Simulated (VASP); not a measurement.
Wanted: the native input for a VASP 6.6.1 run.

- Task: single point
- Functional: LDA
- Potentials or basis: VASP PAW LDA potentials, release 64 (Bi_d)
- Cutoff: 520 eV
- k mesh: 9 × 9 × 1
- Occupations: gaussian, width 0.02 eV
- Spin: no spin polarisation
- Dipole correction: yes
- Further INCAR settings: ALGO = Normal; EDIFF = 1e-06; NBANDS = 22

The structure of Bi lies in POSCAR:

```
Bi
1.0
    4.4190000000      0.0000000000      0.0000000000
   -2.2095000000      3.8269662593      0.0000000000
    0.0000000000      0.0000000000     28.0000000000
Bi
2
Direct
    0.3333333333      0.6666666667      0.5196964286
    0.6666666667      0.3333333333      0.4803035714
```

These files were run (other wordings do the same):

INCAR

```
PREC     = Accurate       # precision mode
ENCUT    = 520            # plane-wave cutoff, eV
EDIFF    = 1E-6           # SCF threshold, eV
ISMEAR   = 0              # smearing method
SIGMA    = 0.02           # smearing width, eV
LREAL    = F              # projectors in reciprocal space
LASPH    = T              # aspherical terms in the spheres
NELM     = 80             # most SCF steps
ALGO     = Normal         # electronic algorithm
ISIF     = 2              # what is computed and relaxed
LWAVE    = F              # write WAVECAR
LCHARG   = T              # write CHGCAR
LDIPOL   = T            
IDIPOL   = 3            
DIPOL    = 0.5 0.5 0.500
LELF     = T              # ELF
LVHAR    = T            
LVACPOTAV= T            
NBANDS   = 22             # bands
```

KPOINTS

```
Automatic mesh
0
Gamma
  9 9 1
```

Potentials or basis: VASP PAW LDA potentials, release 64 (Bi_d).

Command:

```sh
$ cat potpaw_LDA.64/Bi_d/POTCAR > POTCAR
$ mpirun -np 1 vasp_std > vasp.out
```

It gave:

```yaml
Largest_force: 3.171 eV/Å
```

Run time: 4.4 min on 1 thread of AMD EPYC 7R13, with other jobs on the host, peak memory 0.42 GiB.
